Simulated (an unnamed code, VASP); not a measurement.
One calculation of LiCl2, two programs

```
CELL_PARAMETERS angstrom
4.99194 0.00000 0.00000
0.00000 4.99194 0.00000
0.00000 0.00000 12.30928
ATOMIC_POSITIONS crystal
Li 0.50000 0.50000 0.00000
Li 0.50000 0.50000 0.50000
Cl 0.24943 0.00000 0.00000
Cl 0.75057 0.00000 0.00000
Cl 0.00000 0.24943 0.50000
Cl 0.00000 0.75057 0.50000
```

Alike in both runs: functional PBE; k mesh 8 × 8 × 4; occupations gaussian, width 0.1 eV; no spin polarisation.

The unnamed code relaxed the structure, and its values are those at the end. VASP's run is a single point on that final structure, the one shown.

|  | VASP | unnamed code |
| --- | --- | --- |
| version | VASP 6.6.1 | unnamed code |
| potentials or method | VASP PAW PBE potentials, release 64 (Li_sv, Cl) | scalar-relativistic, plane waves, PAW |
| plane-wave cutoff (eV) | 750 | 420 |
| valence electrons in the cell | 34 | 34 |

```csv
,VASP,unnamed code,unnamed code less VASP
gap on the k mesh at the Fermi level (eV),none,none,-
pressure (GPa),0.0,0.0,+0.02
```

A gap of «none» marks a metal or a gap that the smearing closes. With one functional, cell and mesh, what is left measures potentials, basis and numerics.

Cost of the runs:

|  | unnamed code | VASP |
| --- | --- | --- |
| wall time | 257 s | not given |
| run on | 1 thread | 1 core |
| processor | AMD EPYC 7R43 (Zen 3) | AMD EPYC 9R45 (Zen 5) |
| launch command | `dft run input.yaml --threads 1 --pin off --max-ram 2560MiB --backend cpu --events-out ev --progress --plain --runs-dir out` | `mpirun -np 1 vasp_std > vasp.out` |

Each time is that of a single run on a shared host, so it is rough. The unnamed code's time covers its whole relaxation, of 14 steps. The unnamed code was a development build. These times show the scale of the cost.
